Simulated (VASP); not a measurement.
Crystal: GaMo.

```xyz
2
Lattice="2.2827 1.3179 2.2059 -2.2827 1.3179 2.2059 0.0000 -2.6358 2.2059" Properties=species:S:1:pos:R:3 pbc="T T T"
Ga    0.0000    0.0000    0.0000
Mo    0.0000    0.0000    3.3089
```

The cell was generated, and may not be a known phase.

| Property | Result |
| --- | --- |
| Program | VASP 6.6.1 |
| Task | relaxation of cell and atoms |
| Functional | PBE |
| Potentials or basis | VASP PAW PBE potentials, release 64 (Ga_d, Mo_sv) |
| Cutoff | 600 eV |
| k mesh | 6 × 6 × 6 |
| Occupations | gaussian, width 0.2 eV |
| Spin | no spin polarisation |

At the start: pressure -22.9 GPa; volume 19.91 Å³/atom.

**Question.** How do energy, volume and symmetry change on relaxing?

**Answer.** Over 11 steps the energy falls by 468.7 meV/atom and the volume is 15.24 Å³/atom (-23.4 %); space group R-3m (No. 166, to 0.1 Å) before, Pm-3m (No. 221, to 0.1 Å).

The path:
```csv
step,energy change (eV),largest force (eV/Å),pressure (GPa),volume (Å³)
1,0.0000,0.0000,-22.92,39.82
2,0.1059,0.0000,55.64,25.56
3,-0.7463,0.0000,-1.67,31.77
4,-0.7477,0.0000,-0.29,31.53
5,-0.7477,0.0000,0.51,31.38
6,-0.7983,0.0000,0.71,31.05
7,-0.9287,0.0000,4.07,29.83
8,-0.9245,0.0000,2.25,30.15
9,-0.9315,0.0000,3.35,29.95
10,-0.9052,0.0000,-6.52,31.76
11,-0.9375,0.0000,0.01,30.49
```

Final structure:
```yaml
crystal:
  lattice:
    - [2.21077, 1.27639, 1.80084]
    - [-2.21077, 1.27639, 1.80084]
    - [0.00000, -2.55278, 1.80084]
  atoms:
    - { symbol: Ga, position: [0.00000, 0.00000, 0.00000] }
    - { symbol: Mo, position: [0.50000, 0.50000, 0.50000] }
```

Caveat: the volume moved by over 15 % at a fixed basis, so the end points are rough.

Timing: the PBE cell relaxation behind this (2 atoms in its input) needed 3 min of wall time on one MPI rank of AMD EPYC 7R13 (Zen 3). The command was `mpirun -np 1 vasp_std > vasp.out`. The host was shared with other jobs.
